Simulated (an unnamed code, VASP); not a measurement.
**One calculation of KAgF2, two programs**

Contents of INCAR:

```
SYSTEM = KAgF2
PREC     = Accurate       ! precision mode
ENCUT    = 600            ! plane-wave cutoff, eV
EDIFF    = 1E-6           ! SCF threshold, eV
ISMEAR   = 0              ! smearing method
SIGMA    = 0.01           ! smearing width, eV
LREAL    = .False.        ! projectors in reciprocal space
LASPH    = .True.         ! aspherical terms in the spheres
NELM     = 120            ! most SCF steps
ALGO     = Normal         ! electronic algorithm
ISIF     = 2              ! what is computed and relaxed
LWAVE    = .False.        ! write WAVECAR
LCHARG   = .False.        ! write CHGCAR
GGA      = PE             ! functional
NBANDS   = 25             ! bands
GGA_COMPAT= .False.
```

File KPOINTS:

```
Automatic mesh
0
Gamma
  6 6 6
  0 0 0
```

File POSCAR:

```
KAgF2
1.0
    1.8399075121      1.0622710974      5.8435330801
   -1.8399075121      1.0622710974      5.8435330801
    0.0000000000     -2.1245421948      5.8435330801
K Ag F
1 1 2
Direct
    1.0000000000      0.0000000000      0.0000000000
    0.5000000000      0.5000000000      0.5000000000
    0.2445526157      0.2445526157      0.2445526157
    0.7554473843      0.7554473843      0.7554473843
```

Input for the unnamed code:

```yaml
crystal:
  lattice:
    - [1.8399075121, 1.0622710974, 5.8435330801]
    - [-1.8399075121, 1.0622710974, 5.8435330801]
    - [0.0, -2.1245421948, 5.8435330801]
  atoms:
    - { symbol: K, position: [1.0, 0.0, 0.0] }
    - { symbol: Ag, position: [0.5, 0.5, 0.5] }
    - { symbol: F, position: [0.2445526157, 0.2445526157, 0.2445526157] }
    - { symbol: F, position: [0.7554473843, 0.7554473843, 0.7554473843] }
kpoints:
  mp_grid: { grid: [6, 6, 6] }
hamiltonian:
  xc: pbe
scf:
  occupations: { method: fixed }
  n_extra_bands: 5
output:
  forces: true
  stress: true
  eigenvalues: true
```

Alike in both runs: task single point; functional PBE; k mesh 6 × 6 × 6; no spin polarisation.

```csv
,VASP,unnamed code
version,VASP 6.6.1,unnamed code
potentials or method,"VASP PAW PBE potentials, release 64 (K_sv, Ag, F)","plane waves, PAW"
plane-wave cutoff (eV),600,420
occupations,"gaussian, width 0.01 eV",fixed
valence electrons in the cell,34,42
```

The unnamed code gave:

* gap on the k mesh at the Fermi level (eV): 1.78
* pressure (GPa): 1.4
* traceless stress, the component that is largest in VASP (GPa): -0.11
* rms of the force components (eV/Å): 0.008

Q: Which values does VASP return?

A: gap on the k mesh at the Fermi level (eV): 1.76; pressure (GPa): 1.2; traceless stress, the component that is largest in VASP (GPa): -0.09; rms of the force components (eV/Å): 0.002.

Atom by atom the forces differ by 0.010 eV/Å (rms over components). VASP's potentials hold 34 valence electrons a cell and the unnamed code's 42, so a difference there can come from the potentials and not from the codes.

Cost of the runs:

- unnamed code: 1.3 s of wall time on 2 threads of an Arm Neoverse V2, started by `dft run input.yaml --threads 2 --pin off --max-ram 2764MiB --backend cpu --events-out ev --progress --plain --runs-dir out`.

Each run was timed once on a host shared with other jobs, which can slow it. A time includes anything else that the run computed. The unnamed code was a development build. These times show the scale of the cost.
